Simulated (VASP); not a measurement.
# CeC (Fm-3m) in VASP: a series of runs

The runs below take CeC through single point, with PBE, LDA.

All numbers are computed with VASP 6.6.1; they aren't measurements. Logs are shortened: lines on timing, memory, paths and dates and some standing lists are left out, and cuts for length are marked.

## 1. The cell of the first run

Symmetry: Fm-3m, No. 225, cubic system. Conventional cell: a = 5.192 Å, b = 5.192 Å, c = 5.192 Å, α = 90.00°, β = 90.00°, γ = 90.00°. Within 3.4 Å of Ce (site symmetry m-3m) lie 6 C at 2.60 Å. C (site symmetry m-3m) has 6 Ce at 2.60 Å within 3.4 Å.

## 2. Single point, PBE, collinear spin, ferromagnetic start

Input file INCAR:

```
PREC = Accurate
ENCUT = 600
EDIFF = 1E-6
ISMEAR = -1
SIGMA = 0.05
LREAL = F
LASPH = T
NELM = 200
ALGO = Normal
ISIF = 2
LWAVE = F
LCHARG = F
ISPIN = 2
MAGMOM = 1.5 0
LORBIT = 11
NUPDOWN = 1.5
LMAXMIX = 6
GGA = PE
NBANDS = 19
GGA_COMPAT = F
```

Input file KPOINTS:

```
Automatic mesh
0
Gamma
  7 7 7
```

Input file POSCAR:

```
CeC
1.0
    0.0000000000      2.5960690000      2.5960690000
    2.5960690000      0.0000000000      2.5960690000
    2.5960690000      2.5960690000      0.0000000000
Ce C
1 1
Direct
    0.0000000000      0.0000000000      0.0000000000
    0.5000000000      0.5000000000      0.5000000000
```

Potentials or basis: VASP PAW PBE potentials, release 64 (Ce, C).

Launch:

```console
cat potpaw_PBE.64/Ce/POTCAR potpaw_PBE.64/C/POTCAR > POTCAR
mpirun -np 1 vasp_std > vasp.out
```

OUTCAR:

```text
PREC = Accurate
   ENCUT = 600
   EDIFF = 1E-6
   ISMEAR = -1
   LREAL = F
   LASPH = T
   NELM = 200
   ISIF = 2
   ISPIN = 2
   LORBIT = 11
   NUPDOWN = 1.5
   GGA = PE

 ion  position               nearest neighbor table
   1  0.000  0.000  0.000-   2 2.60   2 2.60   2 2.60   2 2.60   2 2.60   2 2.60
   2  0.500  0.500  0.500-   1 2.60   1 2.60   1 2.60   1 2.60   1 2.60   1 2.60

  LATTYP: Found a face centered cubic cell.
 ALAT       =     5.1921380000

  Lattice vectors:

 A1 = (   0.0000000000,   2.5960690000,   2.5960690000)
 A2 = (   2.5960690000,   0.0000000000,   2.5960690000)
 A3 = (   2.5960690000,   2.5960690000,   0.0000000000)

Analysis of symmetry for initial positions (statically):
=====================================================================
 Subroutine PRICEL returns:
 Original cell was already a primitive cell.

 Routine SETGRP: Setting up the symmetry group for a
 face centered cubic supercell.

 Subroutine GETGRP returns: Found 48 space group operations
 (whereof 48 operations were pure point group operations)
 out of a pool of 48 trial point group operations.

The static configuration has the point symmetry O_h .

Analysis of symmetry for dynamics (positions and initial velocities):
=====================================================================
 Subroutine PRICEL returns:
 Original cell was already a primitive cell.

 Routine SETGRP: Setting up the symmetry group for a
 face centered cubic supercell.

 Subroutine GETGRP returns: Found 48 space group operations
 (whereof 48 operations were pure point group operations)
 out of a pool of 48 trial point group operations.

The dynamic configuration has the point symmetry O_h .

Analysis of structural, dynamic, and magnetic symmetry:
=====================================================================
 Subroutine PRICEL returns:
 Original cell was already a primitive cell.

 Routine SETGRP: Setting up the symmetry group for a
 face centered cubic supercell.

 Subroutine GETGRP returns: Found 48 space group operations
 (whereof 48 operations were pure point group operations)
 out of a pool of 48 trial point group operations.

The overall configuration has the point symmetry O_h .

 Subroutine INISYM returns: Found 48 space group operations
 (whereof 48 operations are pure point group operations),
 and found     1 'primitive' translations

----------------------------------------------------------------------------------------

                                     Primitive cell

  volume of cell :      34.9928

  direct lattice vectors                    reciprocal lattice vectors
     0.000000000  2.596069000  2.596069000    -0.192598887  0.192598887  0.192598887
     2.596069000  0.000000000  2.596069000     0.192598887 -0.192598887  0.192598887
     2.596069000  2.596069000  0.000000000     0.192598887  0.192598887 -0.192598887

  length of vectors
     3.671395989  3.671395989  3.671395989     0.333591058  0.333591058  0.333591058

  position of ions in fractional coordinates (direct lattice)
     0.000000000  0.000000000  0.000000000
     0.500000000  0.500000000  0.500000000

  ion indices of the primitive-cell ions
   primitive index   ion index
                 1           1
                 2           2

----------------------------------------------------------------------------------------

 KPOINTS: Automatic mesh

Automatic generation of k-mesh.
 Grid dimensions read from file:
 generate k-points for:    7    7    7

 Generating k-lattice:

  Cartesian coordinates                     Fractional coordinates (reciprocal lattice)
    -0.027514127  0.027514127  0.027514127     0.142857143  0.000000000  0.000000000
     0.027514127 -0.027514127  0.027514127     0.000000000  0.142857143  0.000000000
     0.027514127  0.027514127 -0.027514127     0.000000000  0.000000000  0.142857143

  Length of vectors
     0.047655865  0.047655865  0.047655865

  Shift w.r.t. Gamma in fractional coordinates (k-lattice)
     0.000000000  0.000000000  0.000000000

 Subroutine IBZKPT returns following result:
 ===========================================

 Found     20 irreducible k-points:

 Following reciprocal coordinates:
            Coordinates               Weight
  0.000000  0.000000  0.000000      1.000000
  0.142857  0.000000  0.000000      8.000000
  0.285714  0.000000  0.000000      8.000000
  0.428571  0.000000  0.000000      8.000000
  0.142857  0.142857  0.000000      6.000000
  0.285714  0.142857  0.000000     24.000000
[... 12 lines left out ...]
 -0.428571  0.428571  0.142857     24.000000
 -0.285714  0.428571  0.142857     24.000000
   k-points           NKPTS =     20   k-points in BZ     NKDIM =     20   number of bands    NBANDS=     19
   number of dos      NEDOS =    301   number of ions     NIONS =      2
   total plane-waves  NPLWV =  27000
   dimension x,y,z NGX =    30 NGY =   30 NGZ =   30
   dimension x,y,z NGXF=    60 NGYF=   60 NGZF=   60
   ions per type =               1   1
   NGX,Y,Z   is equivalent  to a cutoff of  13.58, 13.58, 13.58 a.u.
   NGXF,Y,Z  is equivalent  to a cutoff of  27.17, 27.17, 27.17 a.u.
 SYSTEM =  unknown system
   PREC   = accura    normal or accurate (medium, high low for compatibility)
   ISTART =      0    job   : 0-new  1-cont  2-samecut
   ICHARG =      2    charge: 1-file 2-atom 10-const
   ISPIN  =      2    spin polarized calculation?
   LNONCOLLINEAR =      F non collinear calculations
   LSORBIT =      F    spin-orbit coupling
   LASPH  =      T    aspherical Exc in radial PAW
   ENCUT  =  600.0 eV  44.10 Ry    6.64 a.u.   7.33  7.33  7.33*2*pi/ulx,y,z
   NELM   =    200;   NELMIN=  2; NELMDL= -5     # of ELM steps
   EDIFF  = 0.1E-05   stopping-criterion for ELM
   LREAL  =      F    real-space projection
   EDIFFG = 0.1E-04   stopping-criterion for IOM
   NSW    =      0    number of steps for IOM
   IBRION =     -1    ionic relax: 0-MD 1-quasi-New 2-CG
   NFREE  =      0    steps in history (QN), initial steepest desc. (CG)
   ISIF   =      2    stress and relaxation
   ISYM   =      2    0-nonsym 1-usesym 2-fastsym
   POTIM  = 0.5000    time-step for ionic-motion
   TEBEG  =    0.0;   TEEND  =   0.0 temperature during run
   PSTRESS=    0.0 pullay stress
   NELECT =      16.0000    total number of electrons
   NUPDOWN=       1.5000    fix difference up-down
   EMIN   =  10.00;   EMAX   =-10.00  energy-range for DOS
   EFERMI =   0.00;   METHOD = LEGACY
   ISMEAR =    -1;   SIGMA  =   0.05  broadening in eV -4-tet -1-fermi 0-gaus
   EFERMI_NEDOS =   21; number of points for ismear=-14 and -15
   IALGO  =     38    algorithm
   IMIX   =      4    mixing-type and parameters
     AMIX     =   0.40;   BMIX     =  1.00
     AMIX_MAG =   1.60;   BMIX_MAG =  1.00
  volume/ion in A,a.u.               =      17.50       118.07
  Fermi-wavevector in a.u.,A,eV,Ry     =   1.261213  2.383348 21.642235  1.590659
  Thomas-Fermi vector in A             =   2.394684
   LORBIT       =     11    0 simple, 1 ext, 2 COOP (PROOUT), +10 PAW based schemes
   GGA     = PE    functional components
   LHFCALC =     F    Hartree Fock is set to
   AEXX    =    0.0000 exact exchange contribution
   IVDW    =     0    specifies the selected vdW correction
   LEPSILON=     F    determine dielectric tensor
   LRPA    =     F    only Hartree local field effects (RPA)
 spin polarized calculation
  energy-cutoff  :      600.00
  volume of cell :       34.99
 maximum number of plane-waves:      1211
 NGX is ok and might be reduce to    30

 number of electron      16.0000000 magnetization       1.5000000

 Free energy of the ion-electron system (eV)
  ---------------------------------------------------
  ext. energy  EPLUGINS =         0.00000000
  ---------------------------------------------------
  free energy    TOTEN  =       -14.86471820 eV

  energy without entropy =      -14.83185964  energy(sigma->0) =      -14.84828892

 E-fermi :   7.0565     XC(G=0): -11.2450

 val. band max:        7.9595513528   @ k =  -0.4286   0.2857   0.0000
 cond. band min:       7.0688435859   @ k =  -0.1429   0.1429   0.0000
 fundamental gap:     -0.8907077669
 Fermi energy:         8.0438076022

 spin component 1

 k-point     1 :       0.0000    0.0000    0.0000
  band No.  band energies     occupation
      1     -26.4679      1.00000
      2      -8.5124      1.00000
      3      -8.5124      1.00000
      4      -8.5124      1.00000
      5      -2.1195      1.00000
      6       6.7010      1.00000
[... 11 lines left out ...]
     18      10.2977      0.00000
     19      11.6589      0.00000
[... 397 lines left out ...]
 k-point    20 :      -0.2857    0.4286    0.1429
  band No.  band energies     occupation
      1     -26.1897      1.00000
      2      -9.5977      1.00000
      3      -9.5956      1.00000
      4      -9.0467      1.00000
      5      -1.1446      1.00000
      6       5.3739      1.00000
[... 11 lines left out ...]
     18      14.6293      0.00000
     19      15.4339      0.00000
 Fermi energy:         7.0565210889

 spin component 2

 k-point     1 :       0.0000    0.0000    0.0000
  band No.  band energies     occupation
      1     -26.0647      1.00000
      2      -8.1468      1.00000
      3      -8.1468      1.00000
      4      -8.1468      1.00000
      5      -1.5293      1.00000
      6       7.2033      0.05040
[... 11 lines left out ...]
     18      10.8059      0.00000
     19      11.9382      0.00000
[... 397 lines left out ...]
 k-point    20 :      -0.2857    0.4286    0.1429
  band No.  band energies     occupation
      1     -25.7890      1.00000
      2      -9.2107      1.00000
      3      -9.2068      1.00000
      4      -8.6716      1.00000
      5      -0.6067      1.00000
      6       5.8807      1.00000
[... 11 lines left out ...]
     18      15.0843      0.00000
     19      15.7800      0.00000

------------------------ aborting loop because EDIFF is reached ----------------------------------------

  FORCE on cell =-STRESS in cart. coord.  units (eV):
  Direction    XX          YY          ZZ          XY          YZ          ZX
  --------------------------------------------------------------------------------------
  -------------------------------------------------------------------------------------
  Total        0.1846138      0.1846138      0.1846138     -0.0000000     -0.0000000     -0.0000000
  in kB        8.4527119      8.4527119      8.4527119     -0.0000000     -0.0000000     -0.0000000
  external PRESSURE =       8.4527119 kB  Pullay stress =       0.0000000 kB

 VOLUME and BASIS-vectors are now :
 -----------------------------------------------------------------------------
  energy-cutoff  :      600.00
  volume of cell :       34.99
      direct lattice vectors                 reciprocal lattice vectors
     0.000000000  2.596069000  2.596069000    -0.192598887  0.192598887  0.192598887
     2.596069000  0.000000000  2.596069000     0.192598887 -0.192598887  0.192598887
     2.596069000  2.596069000  0.000000000     0.192598887  0.192598887 -0.192598887

 POSITION                                       TOTAL-FORCE (eV/Angst)
 -----------------------------------------------------------------------------------
      0.00000      0.00000      0.00000         0.000000      0.000000      0.000000
      2.59607      2.59607      2.59607        -0.000000      0.000000      0.000000
 -----------------------------------------------------------------------------------
    total drift:                               -0.000000      0.000000      0.000000

  FREE ENERGIE OF THE ION-ELECTRON SYSTEM (eV)
  ---------------------------------------------------
  free  energy   TOTEN  =       -14.8647182007 eV

  energy  without entropy=      -14.8318596405  energy(sigma->0) =      -14.84828892

 total charge

# of ion       s       p       d       f       tot
--------------------------------------------------
    1        2.050   5.712   0.996   0.958   9.716
    2        0.919   1.347   0.000   0.000   2.266
--------------------------------------------------
tot          2.969   7.059   0.996   0.958  11.982

 magnetization (x)

# of ion       s       p       d       f       tot
--------------------------------------------------
    1       -0.000   0.058   0.156   0.576   0.789
    2        0.006   0.211   0.000   0.000   0.218
--------------------------------------------------
tot          0.006   0.269   0.156   0.576   1.007
```

Wall time 46 s (1 thread of Intel Xeon (Emerald Rapids), shared host); peak memory 0.22 GiB.

Results:

```yaml
Free_energy: -14.8647 eV
Pressure: 0.8 GPa
Net_moment: 1.50 μB per cell
Site_moments: Ce +0.79; C +0.22 μB
Valence_electrons_inside_the_program's_atomic_spheres: Ce 9.72; C 2.27
```

Caveat: the magnetic or orbital state may not be the lowest; spin-orbit coupling is left out, which moves the levels of the heavy elements; the total moment is fixed, so each spin has its own Fermi level and the state may be an excited one; semilocal functionals describe open f shells poorly, which spoils levels, moments and volumes. The state reached can hang on the start; a lower one may exist.

(Continued in part 2 of 2.)
